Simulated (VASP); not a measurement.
The system is C.

```xyz
2
Lattice="2.1273 -1.2283 0.0000 2.1273 1.2283 0.0000 -1.3791 0.0000 3.5028" Properties=species:S:1:pos:R:3 pbc="T T T"
C    -0.6699    0.0000    3.5025
C     3.5455    0.0000    0.0003
```

- Program: VASP 6.6.1
- Task: relaxation of cell and atoms
- Functional: PBE0
- Potentials or basis: VASP PAW PBE potentials, release 64 (C)
- Cutoff: 600 eV
- k mesh: 7 × 7 × 4
- Occupations: fermi-dirac, width 0.05 eV
- Spin: no spin polarisation

At the start: pressure -2.0 GPa; volume 9.15 Å³/atom.

Task: Where does the relaxation end?

Result: Over 16 steps the energy falls by 4.0 meV/atom and the volume is 10.05 Å³/atom (+9.8 %); space group R-3m (No. 166, to 0.1 Å) before and after.

The path:
```
step  energy change (eV)  largest force (eV/Å)  pressure (GPa)  volume (Å³)
   1              0.0000                0.0110           -2.02        18.31
   2              0.0060                0.0120            6.79        18.00
   3             -0.0015                0.0051            0.60        18.21
   4             -0.0019                0.0051            0.55        18.27
   5             -0.0032                0.0341            0.42        18.46
   6             -0.0050                0.0932            0.17        18.83
   7             -0.0062                0.2149           -0.23        19.57
   8             -0.0065                0.1934           -0.19        19.60
   9             -0.0070                0.1473           -0.09        19.70
  10             -0.0074                0.1978            0.14        19.89
  11             -0.0078                0.1100            0.19        19.97
  12             -0.0080                0.0256            0.25        20.07
  13             -0.0080                0.0269            0.25        20.07
  14             -0.0080                0.0229            0.13        20.09
  15             -0.0080                0.0298           -0.02        20.10
  16             -0.0080                0.0077           -0.04        20.11
```

Final structure:
```yaml
crystal:
  lattice:
    - [2.12185, -1.22499, -0.00785]
    - [2.12185, 1.22499, -0.00785]
    - [-1.38850, 0.00000, 3.87287]
  atoms:
    - { symbol: C, position: [0.16665, 0.16665, 0.99995] }
    - { symbol: C, position: [0.83335, 0.83335, 0.00005] }
```

Caveat: the k points lie up to 0.43 Å⁻¹ apart in the final cell; this functional lacks dispersion, which binds layers or chains, so the pressure and a relaxed spacing across them are unreliable; the PAW data sets were made with another functional, which shifts forces and pressure a little.

The PBE0 cell relaxation behind this (2 atoms in its input) took 76 min on one MPI rank of Intel Xeon 6975P-C (Granite Rapids). The command was `mpirun -np 1 vasp_std > vasp.out`. The host was shared, so the time is rough.
